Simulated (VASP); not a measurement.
# CrSeS in VASP: further runs

Runs on CrSeS. Level: PBE. Tasks: single point.

Everything below comes from runs of VASP 6.6.1. Logs are shortened: lines on timing, memory, paths and dates and some standing lists are left out, and cuts for length are marked.

### 1 The cell of the first run

The cell holds a slab with vacuum, 3 atoms: a = 3.155 Å, b = 3.155 Å, c = 29.810 Å, α = 90.00°, β = 90.00°, γ = 120.00°.

### 2 Single point, PBE

INCAR reads:

```
ALGO     = Normal         # electronic algorithm
DIPOL    = 0.5 0.5 0.302
EDIFF    = 1E-6           # SCF threshold, eV
ENCUT    = 400            # plane-wave cutoff, eV
GGA      = PE             # functional
GGA_COMPAT= F            
IDIPOL   = 3            
ISIF     = 2              # what is computed and relaxed
ISMEAR   = -1             # smearing method
LASPH    = T              # aspherical terms in the spheres
LCHARG   = F              # write CHGCAR
LDIPOL   = T            
LREAL    = F              # projectors in reciprocal space
LWAVE    = F              # write WAVECAR
NBANDS   = 19             # bands
NELM     = 120            # most SCF steps
NELMDL   = -8           
PREC     = Accurate       # precision mode
SIGMA    = 0.02           # smearing width, eV
```

KPOINTS reads:

```
k-points
0
Gamma
  6 6 1
```

POSCAR reads:

```
CrSeS
1.0
    3.1546729291      0.0000000000      0.0000000000
   -1.5773364646      2.7320268972      0.0000000000
    0.0000000000      0.0000000000     29.8097977360
Cr S Se
1 1 1
Direct
    0.0000000000      0.0000000000      0.3046117830
    0.3333333333      0.6666666667      0.3508380494
    0.6666666667      0.3333333333      0.2502926433
```

Potentials or basis: VASP PAW PBE potentials, release 64 (Cr_pv, S, Se).

Launch:

```sh
cat potpaw_PBE.64/Cr_pv/POTCAR potpaw_PBE.64/S/POTCAR potpaw_PBE.64/Se/POTCAR > POTCAR
mpirun -np 1 vasp_std > vasp.out
```

OUTCAR:

```text
EDIFF = 1E-6
   ENCUT = 400
   GGA = PE
   ISIF = 2
   ISMEAR = -1
   LASPH = T
   LREAL = F
   NELM = 120
   NELMDL = -8
   PREC = Accurate

 ion  position               nearest neighbor table
   1  0.000  0.000  0.305-   2 2.28   2 2.28   2 2.28   3 2.44   3 2.44   3 2.44
   2  0.333  0.667  0.351-   1 2.28   1 2.28   1 2.28
   3  0.667  0.333  0.250-   1 2.44   1 2.44   1 2.44

  LATTYP: Found a hexagonal cell.
 ALAT       =     3.1546729291
 C/A-ratio  =     9.4494099407

  Lattice vectors:

 A1 = (   3.1546729291,   0.0000000000,   0.0000000000)
 A2 = (  -1.5773364646,   2.7320268972,   0.0000000000)
 A3 = (   0.0000000000,   0.0000000000,  29.8097977360)

Analysis of symmetry for initial positions (statically):
=====================================================================
 Subroutine PRICEL returns:
 Original cell was already a primitive cell.

 Routine SETGRP: Setting up the symmetry group for a
 hexagonal supercell.

 Subroutine GETGRP returns: Found  6 space group operations
 (whereof  6 operations were pure point group operations)
 out of a pool of 24 trial point group operations.

The static configuration has the point symmetry C_3v.

Analysis of symmetry for dynamics (positions and initial velocities):
=====================================================================
 Subroutine PRICEL returns:
 Original cell was already a primitive cell.

 Routine SETGRP: Setting up the symmetry group for a
 hexagonal supercell.

 Subroutine GETGRP returns: Found  6 space group operations
 (whereof  6 operations were pure point group operations)
 out of a pool of 24 trial point group operations.

The dynamic configuration has the point symmetry C_3v.

 Subroutine INISYM returns: Found  6 space group operations
 (whereof  6 operations are pure point group operations),
 and found     1 'primitive' translations

----------------------------------------------------------------------------------------

                                     Primitive cell

  volume of cell :     256.9203

  direct lattice vectors                    reciprocal lattice vectors
     3.154672929  0.000000000  0.000000000     0.316990072  0.183014304  0.000000000
    -1.577336465  2.732026897  0.000000000     0.000000000  0.366028607  0.000000000
     0.000000000  0.000000000 29.809797736     0.000000000  0.000000000  0.033546018

  length of vectors
     3.154672929  3.154672929 29.809797736     0.366028607  0.366028607  0.033546018

  position of ions in fractional coordinates (direct lattice)
     0.000000000  0.000000000  0.304611783
     0.333333333  0.666666667  0.350838049
     0.666666667  0.333333333  0.250292643

  ion indices of the primitive-cell ions
   primitive index   ion index
                 1           1
                 2           2
                 3           3

----------------------------------------------------------------------------------------

 KPOINTS: k-points

Automatic generation of k-mesh.
 Grid dimensions read from file:
 generate k-points for:    6    6    1

 Generating k-lattice:

  Cartesian coordinates                     Fractional coordinates (reciprocal lattice)
     0.052831679  0.030502384  0.000000000     0.166666667  0.000000000  0.000000000
     0.000000000  0.061004768  0.000000000     0.000000000  0.166666667  0.000000000
     0.000000000  0.000000000  0.033546018     0.000000000  0.000000000  1.000000000

  Length of vectors
     0.061004768  0.061004768  0.033546018

  Shift w.r.t. Gamma in fractional coordinates (k-lattice)
     0.000000000  0.000000000  0.000000000

 Subroutine IBZKPT returns following result:
 ===========================================

 Found      7 irreducible k-points:

 Following reciprocal coordinates:
            Coordinates               Weight
  0.000000  0.000000  0.000000      1.000000
  0.166667 -0.000000  0.000000      6.000000
  0.333333 -0.000000  0.000000      6.000000
  0.500000 -0.000000  0.000000      3.000000
  0.166667  0.166667  0.000000      6.000000
  0.333333  0.166667  0.000000     12.000000
  0.333333  0.333333  0.000000      2.000000
   k-points           NKPTS =      7   k-points in BZ     NKDIM =      7   number of bands    NBANDS=     19
   number of dos      NEDOS =    301   number of ions     NIONS =      3
   total plane-waves  NPLWV = 112896
   dimension x,y,z NGX =    24 NGY =   24 NGZ =  196
   dimension x,y,z NGXF=    48 NGYF=   48 NGZF=  392
   ions per type =               1   1   1
   NGX,Y,Z   is equivalent  to a cutoff of  12.65, 12.65, 10.93 a.u.
   NGXF,Y,Z  is equivalent  to a cutoff of  25.30, 25.30, 21.86 a.u.
 SYSTEM =  unknown system
   PREC   = accura    normal or accurate (medium, high low for compatibility)
   ISTART =      0    job   : 0-new  1-cont  2-samecut
   ICHARG =      2    charge: 1-file 2-atom 10-const
   ISPIN  =      1    spin polarized calculation?
   LNONCOLLINEAR =      F non collinear calculations
   LSORBIT =      F    spin-orbit coupling
   LASPH  =      T    aspherical Exc in radial PAW
   ENCUT  =  400.0 eV  29.40 Ry    5.42 a.u.   5.14  5.14 48.61*2*pi/ulx,y,z
   NELM   =    120;   NELMIN=  2; NELMDL= -8     # of ELM steps
   EDIFF  = 0.1E-05   stopping-criterion for ELM
   LREAL  =      F    real-space projection
   EDIFFG = 0.1E-04   stopping-criterion for IOM
   NSW    =      0    number of steps for IOM
   IBRION =     -1    ionic relax: 0-MD 1-quasi-New 2-CG
   NFREE  =      0    steps in history (QN), initial steepest desc. (CG)
   ISIF   =      2    stress and relaxation
   ISYM   =      2    0-nonsym 1-usesym 2-fastsym
   POTIM  = 0.5000    time-step for ionic-motion
   TEBEG  =    0.0;   TEEND  =   0.0 temperature during run
   PSTRESS=    0.0 pullay stress
   NELECT =      24.0000    total number of electrons
   NUPDOWN=      -1.0000    fix difference up-down
   EMIN   =  10.00;   EMAX   =-10.00  energy-range for DOS
   EFERMI =   0.00;   METHOD = LEGACY
   ISMEAR =    -1;   SIGMA  =   0.02  broadening in eV -4-tet -1-fermi 0-gaus
   EFERMI_NEDOS =   21; number of points for ismear=-14 and -15
   IALGO  =     38    algorithm
   IMIX   =      4    mixing-type and parameters
     AMIX     =   0.40;   BMIX     =  1.00
     AMIX_MAG =   1.60;   BMIX_MAG =  1.00
  volume/ion in A,a.u.               =      85.64       577.93
  Fermi-wavevector in a.u.,A,eV,Ry     =   0.742812  1.403712  7.507290  0.551770
  Thomas-Fermi vector in A             =   1.837780
   LORBIT       =      0    0 simple, 1 ext, 2 COOP (PROOUT), +10 PAW based schemes
   GGA     = PE    functional components
   LHFCALC =     F    Hartree Fock is set to
   AEXX    =    0.0000 exact exchange contribution
   IVDW    =     0    specifies the selected vdW correction
   LEPSILON=     F    determine dielectric tensor
   LRPA    =     F    only Hartree local field effects (RPA)
 non-spin polarized calculation
  energy-cutoff  :      400.00
  volume of cell :      256.92
 maximum number of plane-waves:      4685
 NGX is ok and might be reduce to    24
   NGX = 11   NGY = 11   NGZ = 97

 number of electron      23.9999984 magnetization

 dipolmoment           0.000000      0.000000      0.032161 electrons x Angstroem

 Free energy of the ion-electron system (eV)
  ---------------------------------------------------
  ext. energy  EPLUGINS =         0.00000000
  ---------------------------------------------------
  free energy    TOTEN  =       -18.40004053 eV

  energy without entropy =      -18.39425626  energy(sigma->0) =      -18.39714839

 E-fermi :  -2.4673     XC(G=0):  -2.5629

 val. band max:       -2.9774833647   @ k =   0.3333   0.1667   0.0000
 cond. band min:      -2.4526146530   @ k =   0.5000  -0.0000   0.0000
 fundamental gap:      0.5248687118
 Fermi energy:        -2.4672904263

 k-point     1 :       0.0000    0.0000    0.0000
  band No.  band energies     occupation
      1     -46.1825      2.00000
      2     -46.1825      2.00000
      3     -46.1049      2.00000
      4     -17.8995      2.00000
      5     -16.5601      2.00000
      6      -8.5917      2.00000
[... 11 lines left out ...]
     18       2.1883      0.00000
     19       2.2539      0.00000

 k-point     2 :       0.1667   -0.0000    0.0000
  band No.  band energies     occupation
      1     -46.2054      2.00000
      2     -46.1879      2.00000
      3     -46.1007      2.00000
      4     -17.4741      2.00000
      5     -16.2898      2.00000
      6      -8.1368      2.00000
[... 11 lines left out ...]
     18       2.7459      0.00000
     19       2.7995      0.00000

 k-point     3 :       0.3333   -0.0000    0.0000
  band No.  band energies     occupation
      1     -46.2516      2.00000
      2     -46.1990      2.00000
      3     -46.0923      2.00000
      4     -16.3915      2.00000
      5     -15.6564      2.00000
      6      -8.0450      2.00000
[... 11 lines left out ...]
     18       3.8843      0.00000
     19       4.2519      0.00000

 k-point     4 :       0.5000   -0.0000    0.0000
  band No.  band energies     occupation
      1     -46.2743      2.00000
      2     -46.2045      2.00000
      3     -46.0881      2.00000
      4     -15.6164      2.00000
      5     -15.2737      2.00000
      6      -9.3493      2.00000
[... 11 lines left out ...]
     18       3.1739      0.00000
     19       4.3375      0.00000

 k-point     5 :       0.1667    0.1667    0.0000
  band No.  band energies     occupation
      1     -46.2358      2.00000
      2     -46.2005      2.00000
      3     -46.0944      2.00000
      4     -16.7096      2.00000
      5     -15.8309      2.00000
      6      -7.4756      2.00000
[... 11 lines left out ...]
     18       3.7181      0.00000
     19       3.8747      0.00000

 k-point     6 :       0.3333    0.1667    0.0000
  band No.  band energies     occupation
      1     -46.2626      2.00000
      2     -46.2163      2.00000
      3     -46.0881      2.00000
      4     -15.6716      2.00000
      5     -15.2786      2.00000
      6      -8.6426      2.00000
[... 11 lines left out ...]
     18       4.2232      0.00000
     19       4.3829      0.00000

 k-point     7 :       0.3333    0.3333    0.0000
  band No.  band energies     occupation
      1     -46.2474      2.00000
      2     -46.2454      2.00000
      3     -46.0860      2.00000
      4     -15.2801      2.00000
      5     -15.0507      2.00000
      6      -7.9802      2.00000
[... 11 lines left out ...]
     18       4.8306      0.00000
     19       4.8420      0.00000

------------------------ aborting loop because EDIFF is reached ----------------------------------------

 vacuum level on the upper side and lower side of the slab       (xc-potential included)         0.323        -0.338

  FORCE on cell =-STRESS in cart. coord.  units (eV):
  Direction    XX          YY          ZZ          XY          YZ          ZX
  --------------------------------------------------------------------------------------
  -------------------------------------------------------------------------------------
  Total        0.1505391      0.1505391      0.6439657     -0.0000000      0.0000000      0.0000000
  in kB        0.9387753      0.9387753      4.0158270     -0.0000000      0.0000000      0.0000000
  external PRESSURE =       1.9644592 kB  Pullay stress =       0.0000000 kB

 VOLUME and BASIS-vectors are now :
 -----------------------------------------------------------------------------
  energy-cutoff  :      400.00
  volume of cell :      256.92
      direct lattice vectors                 reciprocal lattice vectors
     3.154672929  0.000000000  0.000000000     0.316990072  0.183014304  0.000000000
    -1.577336465  2.732026897  0.000000000     0.000000000  0.366028607  0.000000000
     0.000000000  0.000000000 29.809797736     0.000000000  0.000000000  0.033546018

 POSITION                                       TOTAL-FORCE (eV/Angst)
 -----------------------------------------------------------------------------------
      0.00000      0.00000      9.08042         0.000000     -0.000000      0.072647
     -0.00000      1.82135     10.45841         0.000000      0.000000      0.219052
      1.57734      0.91068      7.46117        -0.000000      0.000000     -0.291699
 -----------------------------------------------------------------------------------
    total drift:                                0.000000     -0.000000     -0.000949

  FREE ENERGIE OF THE ION-ELECTRON SYSTEM (eV)
  ---------------------------------------------------
  free  energy   TOTEN  =       -18.4000405277 eV

  energy  without entropy=      -18.3942562564  energy(sigma->0) =      -18.39714839

 vacuum level on the upper side and lower side of the slab         2.667         1.992
```

It took 31 s on 1 thread of Intel Xeon 6975P-C (Granite Rapids), shared host; peak memory 0.32 GiB.

What came out:

| Property | Result |
| --- | --- |
| Free energy | -18.4000 eV |
| Largest force | 0.292 eV/Å |
| Band gap on the k mesh | zero (filled and empty bands overlap) |

Forces in eV/Å, atoms in the order of the input:
```
Cr   0.000  0.000  0.073
S    0.000  0.000  0.219
Se   0.000  0.000 -0.292
```

Levels at points of the mesh, in eV from the Fermi level:
```csv
k point,band 9,band 10,band 11,band 12,band 13,band 14,band 15,band 16
"(0.00, 0.00, 0.00)",-2.84,-0.93,-0.93,-0.60,0.69,0.69,3.00,3.00
"(0.50, 0.00, 0.00)",-3.37,-2.96,-1.44,-1.38,0.01,0.51,2.54,2.58
```

Caveat: the k points lie up to 0.38 Å⁻¹ apart; the run has no spin polarisation. Spin polarisation is off, so any magnetic state and its effect on volume and gap are missing.

### 3 Single point, PBE

INCAR reads:

```
PREC = Accurate
ENCUT = 400
EDIFF = 1E-6
ISMEAR = 1
SIGMA = 0.05
LREAL = False
LASPH = True
NELM = 120
ALGO = Normal
ISIF = 2
LWAVE = False
LCHARG = False
LDIPOL = True
IDIPOL = 3
DIPOL = 0.5 0.5 0.302
GGA = PE
NBANDS = 19
GGA_COMPAT = False
NELMDL = -8
```

KPOINTS reads:

```
Automatic mesh
0
Gamma
  6 6 1
```

POSCAR is that of step 2.

Potentials or basis: VASP PAW PBE potentials, release 64 (Cr_pv, S, Se).

Launch:

```sh
cat potpaw_PBE.64/Cr_pv/POTCAR potpaw_PBE.64/S/POTCAR potpaw_PBE.64/Se/POTCAR > POTCAR
mpirun -np 1 vasp_std > vasp.out
```

It took 30 s on 1 thread of Intel Xeon 6975P-C (Granite Rapids), shared host; peak memory 0.32 GiB.

Results (log left out):

```yaml
Free_energy: -18.3965 eV
Largest_force: 0.243 eV/Å
Band_gap_on_the_k_mesh: zero (bands 12 and 13 overlap by 0.01 eV)
```

Forces on the atoms (eV/Å):
```
Cr   0.000  0.000  0.057
S    0.000  0.000  0.186
Se   0.000  0.000 -0.243
```

Levels at points of the mesh, in eV from the Fermi level:
```
           k point  band 9  band 10  band 11  band 12  band 13  band 14  band 15  band 16
(0.00, 0.00, 0.00)   -2.87    -0.95    -0.95    -0.62     0.66     0.66     2.98     2.98
(0.50, 0.00, 0.00)   -3.39    -2.99    -1.46    -1.41     0.00     0.49     2.52     2.56
```

Caveat: the k points lie up to 0.38 Å⁻¹ apart; the run has no spin polarisation.

### 4 Single point, PBE

INCAR reads:

```
ALGO = Normal
DIPOL = 0.5 0.5 0.302
EDIFF = 1E-6
ENCUT = 400
GGA = PE
GGA_COMPAT = False
IDIPOL = 3
ISIF = 2
ISMEAR = -1
ISYM = 0
LASPH = True
LCHARG = False
LDIPOL = True
LREAL = False
LWAVE = False
NBANDS = 19
NELM = 120
NELMDL = -8
PREC = Accurate
SIGMA = 0.02
```

KPOINTS reads:

```
k-points
0
Gamma
  6 6 1
```

POSCAR is that of step 3.

Launch:

```sh
cat potpaw_PBE.64/Cr_pv/POTCAR potpaw_PBE.64/S/POTCAR potpaw_PBE.64/Se/POTCAR > POTCAR
mpirun -np 1 vasp_std > vasp.out
```

Wall time 62 s (1 thread of Intel Xeon 6975P-C (Granite Rapids), shared host); peak memory 0.34 GiB.

The run converged. Its results:

```
Free energy            : -18.4000 eV
Largest force          : 0.292 eV/Å
Band gap on the k mesh : zero (filled and empty bands overlap)
```

Forces on the atoms (eV/Å):
```
Cr   0.000  0.000  0.073
S    0.000  0.000  0.219
Se   0.000  0.000 -0.292
```

Levels at points of the mesh, in eV from the Fermi level:
```tsv
k point	band 9	band 10	band 11	band 12	band 13	band 14	band 15	band 16
(0.00, 0.00, 0.00)	-2.84	-0.93	-0.93	-0.60	0.69	0.69	3.00	3.00
(0.50, 0.00, 0.00)	-3.37	-2.96	-1.44	-1.38	0.01	0.51	2.54	2.58
(0.00, 0.50, 0.00)	-3.37	-2.96	-1.44	-1.38	0.01	0.51	2.54	2.58
(0.50, 0.50, 0.00)	-3.37	-2.96	-1.44	-1.38	0.01	0.51	2.54	2.58
```

Caveat: the k points lie up to 0.38 Å⁻¹ apart; the run has no spin polarisation.

The gap in the log of VASP goes by the Fermi energy; the results here count the filled bands.